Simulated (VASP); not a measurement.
BN, 2 atoms in the cell. The cell holds a slab with vacuum, 2 atoms: a = 2.397 Å, b = 2.397 Å, c = 28.000 Å, α = 90.00°, β = 90.00°, γ = 120.00°. 

* Program: VASP 6.6.1
* Task: single point
* Functional: LDA
* Potentials or basis: VASP PAW LDA potentials, release 64 (B, N)
* Cutoff: 520 eV
* k mesh: 12 × 12 × 1
* Occupations: gaussian, width 0.02 eV
* Spin: no spin polarisation
* Dipole correction: yes
* Further INCAR settings: ALGO = Normal; EDIFF = 1e-06; NBANDS = 11; NELMDL = -8

Potentials or basis: VASP PAW LDA potentials, release 64 (B, N).

The run is started by

```sh
$ cat potpaw_LDA.64/B/POTCAR potpaw_LDA.64/N/POTCAR > POTCAR
$ mpirun -np 1 vasp_std > vasp.out
```

Hardware: 1 thread of Intel(R) Xeon(R) Platinum 8488C (Sapphire Rapids), with other jobs on the host.

**Question.** How long does it take, and how much memory?

**Answer.** It took 58 s on 1 thread of Intel(R) Xeon(R) Platinum 8488C (Sapphire Rapids), with other jobs on the host, peak memory 0.2 GiB. Counts: scf iterations 25, k points 19.
